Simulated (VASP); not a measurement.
Wanted: the native input for a VASP 6.6.1 run.

```
Task                   : single point
Functional             : PBE
Potentials or basis    : VASP PAW PBE potentials, release 64 (Pa, S)
Cutoff                 : 520 eV
k mesh                 : 10 × 10 × 10
Occupations            : gaussian, width 0.05 eV
Spin                   : collinear spin
Starting moments       : [2.0, 0.0] μB
Dipole correction      : no
Further INCAR settings : ALGO = Fast; EDIFF = 1e-06; NBANDS = 20
```

The structure of PaS lies in POSCAR:

```
PaS
1.0
    0.0000000000      3.1272486003      3.1272486003
    3.1272486003      0.0000000000      3.1272486003
    3.1272486003      3.1272486003      0.0000000000
Pa S
1 1
Direct
    0.0000000000      0.0000000000      0.0000000000
    0.2500000000      0.2500000000      0.2500000000
```

These files were run (other wordings do the same):

INCAR

```
SYSTEM = PaS
PREC = Accurate
ENCUT = 520
EDIFF = 1E-6
ISMEAR = 0
SIGMA = 0.05
LREAL = .False.
LASPH = .True.
NELM = 150
ALGO = Fast
ISIF = 2
LWAVE = .False.
LCHARG = .False.
ISPIN = 2
MAGMOM = 2 0
LORBIT = 11
LMAXMIX = 6
GGA = PE
NBANDS = 20
```

KPOINTS

```
Automatic mesh
0
Gamma
  10 10 10
  0 0 0
```

Potentials or basis: VASP PAW PBE potentials, release 64 (Pa, S).

The run is started by

```bash
$ cat potpaw_PBE.64/Pa/POTCAR potpaw_PBE.64/S/POTCAR > POTCAR
$ mpirun -np 1 vasp_std > vasp.out
```

It gave:

- Pressure: -2.2 GPa
- Net moment: 2.52 μB per cell
- Site moments: Pa +1.70; S -0.03 μB
- Valence electrons inside the program's atomic spheres: Pa 10.54; S 3.78

Wall time 9.2 min on 1 thread of AMD EPYC 7R13 Processor (Zen 3) (shared host), peak memory 0.29 GiB.
